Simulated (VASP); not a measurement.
Wanted: the native input for a VASP 6.6.1 run.

| Quantity | Value |
| --- | --- |
| Task | single point |
| Functional | PBE |
| Potentials or basis | VASP PAW PBE potentials, release 64 (Hf_pv, O) |
| Cutoff | 600 eV |
| k mesh | 1 × 1 × 1, shifted |
| Occupations | gaussian, width 0.01 eV |
| Spin | no spin polarisation |
| Dipole correction | no |
| Further INCAR settings | ALGO = Normal; EDIFF = 1e-06; NBANDS = 106 |

The structure of HfO2 lies in POSCAR:

```
HfO2
1.0
   -0.8929106200      5.2124939700      5.2775973700
    4.2687115600      0.0000000000      5.2725637600
    5.1616221700      5.2124939700     -0.0050336000
Hf O
8 16
Direct
    0.4447262666      0.2643609775      0.0120935250
    0.9447262666      0.7643609775      0.5120935250
    0.0106948064      0.7795429358      0.9446900655
    0.5106948064      0.2795429358      0.4446900655
    0.0552737334      0.2356390225      0.4879064750
    0.5552737334      0.7356390225      0.9879064750
    0.4893051936      0.7204570642      0.5553099345
    0.9893051936      0.2204570642      0.0553099345
    0.1333033617      0.8422042769      0.6075871195
    0.6333033617      0.3422042769      0.1075871195
    0.1081704927      0.4172070223      0.1333166809
    0.6081704927      0.9172070223      0.6333166809
    0.3666966383      0.6577957231      0.8924128805
    0.8666966383      0.1577957231      0.3924128805
    0.3918295073      0.0827929777      0.3666833191
    0.8918295073      0.5827929777      0.8666833191
    0.3018492811      0.0292486168      0.0456276532
    0.8018492811      0.5292486168      0.5456276532
    0.0483935619      0.1204051603      0.8020038399
    0.5483935619      0.6204051603      0.3020038399
    0.1981507189      0.4707513832      0.4543723468
    0.6981507189      0.9707513832      0.9543723468
    0.4516064381      0.3795948397      0.6979961601
    0.9516064381      0.8795948397      0.1979961601
```

These files were run (other wordings do the same):

INCAR

```
SYSTEM = HfO2
PREC = Accurate ; ENCUT = 600
EDIFF = 1E-6 ; ISMEAR = 0
SIGMA = 0.01 ; LREAL = .False.
LASPH = .True. ; NELM = 120
ALGO = Normal ; ISIF = 2
LWAVE = .False. ; LCHARG = .False.
GGA = PE ; NBANDS = 106
GGA_COMPAT = .False.
```

KPOINTS

```
Automatic mesh
0
Gamma
  1 1 1
  0.25 0.25 0.25
```

Potentials or basis: VASP PAW PBE potentials, release 64 (Hf_pv, O).

The run is started by

```bash
$ cat potpaw_PBE.64/Hf_pv/POTCAR potpaw_PBE.64/O/POTCAR > POTCAR
$ mpirun -np 1 vasp_std > vasp.out
```

It gave:

```json
{"Pressure": "-4.5 GPa", "Largest force": "0.142 eV/Å", "Band gap on the k mesh": "4.63 eV"}
```

Caveat: the k points lie up to 0.55 Å⁻¹ apart; spin-orbit coupling is left out, which moves the levels of the heavy elements; a shifted mesh leaves out Γ, where band edges can lie.

Run time: 3 min on 1 thread of Intel Xeon 8481C (shared host), peak memory 0.46 GiB.
